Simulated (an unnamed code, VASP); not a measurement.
Nb: VASP beside the unnamed code

Contents of INCAR:

```
SYSTEM = Nb
ALGO     = Normal         ! electronic algorithm
EDIFF    = 1E-6           ! SCF threshold, eV
ENCUT    = 520            ! plane-wave cutoff, eV
GGA      = CA             ! functional
ISIF     = 2              ! what is computed and relaxed
ISMEAR   = 1              ! smearing method
LASPH    = .TRUE.         ! aspherical terms in the spheres
LCHARG   = .TRUE.         ! write CHGCAR
LELF     = .TRUE.         ! ELF
LREAL    = .FALSE.        ! projectors in reciprocal space
LVHAR    = .TRUE.       
LWAVE    = .FALSE.        ! write WAVECAR
NBANDS   = 12             ! bands
NELM     = 100            ! most SCF steps
PREC     = Accurate       ! precision mode
SIGMA    = 0.3            ! smearing width, eV
```

File KPOINTS:

```
k-points
0
G
  14 14 14
  0 0 0
```

File POSCAR:

```
Nb
1.0
   -1.6231103068      1.6231103068      1.6231103068
    1.6231103068     -1.6231103068      1.6231103068
    1.6231103068      1.6231103068     -1.6231103068
Nb
1
Direct
    0.0000000000      0.0000000000      0.0000000000
```

Input for the unnamed code:

```yaml
crystal:
  lattice:
    - [-1.6231103068, 1.6231103068, 1.6231103068]
    - [1.6231103068, -1.6231103068, 1.6231103068]
    - [1.6231103068, 1.6231103068, -1.6231103068]
  atoms:
    - { symbol: Nb, position: [0.0, 0.0, 0.0] }
hamiltonian:
  xc: lda
  pseudopotentials:
    kind: paw
    paw:
      Nb: "pseudopotentials/Nb.paw"
basis:
  ecutwfc: 420
  fft_grid_basis: typed
kpoints:
  mp_grid: { grid: [14, 14, 14], shift: [0, 0, 0] }
magnetization:
  spin_polarized: false
scf:
  occupations: { method: methfessel_paxton, width: 0.3 }
  lower_state_search: "off"
output:
  stress: true
```

Alike in both runs: task single point; functional LDA; k mesh 14 × 14 × 14; occupations methfessel-paxton of order 1, width 0.3 eV; no spin polarisation.

```csv
,VASP,unnamed code
version,VASP 6.6.1,unnamed code
potentials or method,"VASP PAW LDA potentials, release 64 (Nb_sv), cutoff 520 eV","plane waves (420 eV) with PAW, scalar-relativistic"
valence electrons in the cell,13,13
```

The unnamed code gave:

* pressure (GPa): 0.3

Task: Which values does VASP return?

Result: Pressure (GPa): 0.1.

LDA's correlation is that of Perdew and Zunger in VASP and of Perdew and Wang (1992) in the unnamed code.

Run times:

- unnamed code: 0.53 s of wall time on 2 threads of an Arm Neoverse V2, started by `dft run input.yaml --threads 2 --pin off --max-ram 5120MiB --backend cpu --events-out ev --progress --plain --runs-dir out`.

Each run was timed once on a host shared with other jobs, which can slow it. A run may also have computed things that aren't shown. The unnamed code was a development build.
